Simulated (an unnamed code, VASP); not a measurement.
**ScBiTe3 in VASP and in the unnamed code**

```
CELL_PARAMETERS angstrom
4.17589 0.00000 0.00000
0.00000 4.17589 0.00000
0.00000 0.00000 9.51113
ATOMIC_POSITIONS crystal
Sc 0.00000 0.00000 0.50000
Bi 0.50000 0.50000 0.00000
Te 0.50000 0.50000 0.33637
Te 0.50000 0.50000 0.66363
Te 0.00000 0.00000 0.00000
```

Alike in both runs: functional PBE; k mesh 10 × 10 × 4; occupations gaussian, width 0.1 eV; no spin polarisation.

The unnamed code relaxed the structure, and its values are those at the end. VASP's run is a single point on that final structure, the one shown.

|  | VASP | unnamed code |
| --- | --- | --- |
| version | VASP 6.6.1 | unnamed code |
| potentials or method | VASP PAW PBE potentials, release 64 (Sc_sv, Bi_d, Te) | scalar-relativistic, plane waves, PAW |
| plane-wave cutoff (eV) | 520 | 420 |
| valence electrons in the cell | 44 | 74 |

```tsv
	VASP	unnamed code	unnamed code less VASP
gap on the k mesh at the Fermi level (eV)	none	none	-
pressure (GPa)	0.0	0.0	0.00
```

A gap of «none» marks a metal or a gap that the smearing closes. VASP's potentials hold 44 valence electrons a cell and the unnamed code's 74, so a difference there can come from the potentials and not from the codes.

Neither program's run includes spin-orbit coupling.

Cost of the runs:

- unnamed code: 126 s of wall time on 1 thread of an Arm Neoverse V2, started by `dft run input.yaml --threads 1 --pin off --max-ram 2560MiB --backend cpu --events-out ev --progress --plain --runs-dir out`.

Each time is that of a single run on a host shared with other jobs, which can slow it. The unnamed code's time covers its whole relaxation, of 5 steps. The unnamed code was a development build.
